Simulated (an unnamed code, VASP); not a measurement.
**KYMgC6N6: VASP beside the unnamed code**

```
K Y Mg C N
1.0
     0.00000    5.36000    5.36000
     5.36000    0.00000    5.36000
     5.36000    5.36000    0.00000
K Y Mg C N
1 1 1 6 6
Cartesian
  8.0400 8.0400 8.0400
  5.3600 5.3600 5.3600
  0.0000 0.0000 0.0000
  1.9800 5.3600 5.3600
  5.3600 5.3600 1.9800
  5.3600 8.7400 5.3600
  8.7400 5.3600 5.3600
  5.3600 5.3600 8.7400
  5.3600 1.9800 5.3600
  3.1500 5.3600 5.3600
  5.3600 5.3600 3.1500
  5.3600 7.5700 5.3600
  7.5700 5.3600 5.3600
  5.3600 5.3600 7.5700
  5.3600 3.1500 5.3600
```

Alike in both runs: task single point; functional PBE; k mesh 4 × 4 × 4; occupations gaussian, width 0.1 eV; no spin polarisation.

```csv
,VASP,unnamed code
version,VASP 6.6.1,unnamed code
potentials or method,"VASP PAW PBE potentials, release 64 (K_sv, Y_sv, Mg_sv, C, N)","scalar-relativistic, plane waves, PAW"
plane-wave cutoff (eV),840,420
valence electrons in the cell,84,84
```

|  | VASP | unnamed code | unnamed code less VASP |
| --- | --- | --- | --- |
| gap on the k mesh at the Fermi level (eV) | 3.57 | 3.58 | +0.010 |
| least direct gap on the mesh (eV) | 3.68 | 3.69 | +0.009 |
| pressure (GPa) | 11.6 | 11.3 | -0.36 |
| rms of the force components (eV/Å) | 0.812 | 0.999 | +0.1868 |

Atom by atom the forces differ by 0.199 eV/Å (rms over components). With one functional, cell and mesh, what is left measures potentials, basis and numerics.

Noted on VASP's run: the standard files for N, O and F lose accuracy on very short bonds.

Run times:

- unnamed code: 13 s of wall time on 1 thread of an Arm Neoverse V1, started by `dft run input.yaml --threads 1 --pin off --max-ram 2560MiB --backend cpu --events-out ev --progress --plain --runs-dir out`.

Each run was timed once on a host shared with other jobs, which can slow it. A run may also have computed things that aren't shown. The unnamed code was a development build.
